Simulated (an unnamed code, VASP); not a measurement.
One calculation of ZrS, two programs

The input INCAR:

```
PREC = Accurate
ENCUT = 520
EDIFF = 1E-7
ISMEAR = 0
SIGMA = 0.15
LREAL = False
LASPH = True
NELM = 100
ALGO = Normal
ISIF = 2
LWAVE = False
LCHARG = False
GGA = CA
NBANDS = 16
```

KPOINTS

```
Automatic mesh
0
Gamma
  16 16 16
```

The input POSCAR:

```
ZrS
1.0
    0.0000000000      2.6613589375      2.5671447261
    2.4729305147      0.0000000000      2.5671447261
    2.4729305147      2.6613589375      0.0000000000
Zr S
1 1
Direct
    0.0000000000      0.0000000000      0.0000000000
    0.5000000000      0.5000000000      0.5000000000
```

Input for the unnamed code:

```yaml
crystal:
  lattice:
    - [0.0, 2.6613589375, 2.5671447261]
    - [2.4729305147, 0.0, 2.5671447261]
    - [2.4729305147, 2.6613589375, 0.0]
  atoms:
    - { symbol: Zr, position: [0.0, 0.0, 0.0] }
    - { symbol: S, position: [0.5, 0.5, 0.5] }
basis:
  ecutwfc: 420
kpoints:
  mp_grid: { grid: [16, 16, 16] }
hamiltonian:
  xc: lda
  pseudopotentials: { kind: paw, paw: { folder: soft_1 } }
scf:
  occupations: { method: gaussian, width: 0.15 }
output:
  forces: true
  stress: true
  eigenvalues: true
  write_density: true
  write_potential: true
  elf: true
  volumetric_format: npy
```

Change from the starting cell: engineering shear strain xy +0.0000, strain +e along x and -e along y -0.0367.

Alike in both runs: task single point; functional LDA; k mesh 16 × 16 × 16; occupations gaussian, width 0.15 eV; no spin polarisation.

|  | VASP | unnamed code |
| --- | --- | --- |
| version | VASP 6.6.1 | unnamed code |
| potentials or method | VASP PAW LDA potentials, release 64 (Zr_sv, S), cutoff 520 eV | scalar-relativistic, plane waves, PAW |
| valence electrons in the cell | 18 | 18 |

|  | VASP | unnamed code | unnamed code less VASP |
| --- | --- | --- | --- |
| gap on the k mesh at the Fermi level (eV) | none | none | - |
| pressure (GPa) | 2.1 | 1.9 | -0.20 |
| traceless stress, the component that is largest in VASP (GPa) | 13.36 | 13.26 | -0.094 |

LDA's correlation is that of Perdew and Zunger in VASP and of Perdew and Wang (1992) in the unnamed code. A gap of «none» marks a metal or a gap that the smearing closes.

How long it took:

|  | unnamed code | VASP |
| --- | --- | --- |
| wall time | 29 s | not given |
| run on | 1 thread | 1 core |
| processor | Intel Xeon Platinum 8259CL (Skylake/Cascade Lake) | AMD EPYC 7R43 (Zen 3) |
| launch command | `dft run input.yaml --threads 1 --pin off --max-ram 2048MiB --backend cpu --events-out ev --progress --plain --runs-dir out` | `mpirun -np 1 vasp_std > vasp.out` |

Each run was timed once on a shared host, so it is rough. A time includes anything else that the run computed. The unnamed code was a development build. These times show the scale of the cost.
